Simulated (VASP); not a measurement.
Here is a VASP 6.6.1 calculation.

Contents of INCAR:

```
SYSTEM = Mo60S119
PREC = Accurate
ENCUT = 400
EDIFF = 1E-6
ISMEAR = -1
SIGMA = 0.01
LREAL = Auto
LASPH = .TRUE.
NELM = 120
ALGO = Normal
ISIF = 2
LWAVE = .FALSE.
LCHARG = .FALSE.
GGA = PE
NBANDS = 872
NELECT = 1552.0
GGA_COMPAT = .FALSE.
LUSENCCL = .FALSE.
```

File KPOINTS:

```
regular mesh
0
G
  1 1 1
  0 0 0
```

POSCAR

```
Mo60S119
1.0
   15.6116446600      0.0000001400      0.0000000000
   -0.0000001500     16.2240970400      0.0000000000
    0.0000000000      0.0000000000     12.0827026900
Mo S
60 119
Direct
   -0.0010112943      0.2214504753      0.2503926545
    0.0990427365      0.0545981686      0.2503940615
   -0.0000451575      0.1111768498      0.7503813702
    0.0998906314      0.2778115155      0.7503802943
   -0.0007242617      0.5554168579      0.2503886819
    0.0958615887      0.3907114813      0.2503815643
[... 171 lines left out ...]
    0.8002961500      0.7774630451      0.1200019596
    0.8999985234      0.9438717505      0.1200609696
```

Potentials or basis: VASP PAW PBE potentials, release 64 (Mo_sv, S).

Launch:

```sh
$ cat potpaw_PBE.64/Mo_sv/POTCAR potpaw_PBE.64/S/POTCAR > POTCAR
$ mpirun -np 1 vasp_gam > vasp.out
```

Task: What does it give for the largest force?

Result: 0.014 eV/Å.

Caveat: the k points lie up to 0.52 Å⁻¹ apart; the cell carries a net charge on a neutralising background, which shifts energy and pressure.

Time and hardware: the PBE single point behind this (179 atoms in its input) took 8.1 min on one NVIDIA H100 GPU, with one MPI rank of AMD EPYC 7R13 (Zen 3). The host and GPU were shared with other jobs.
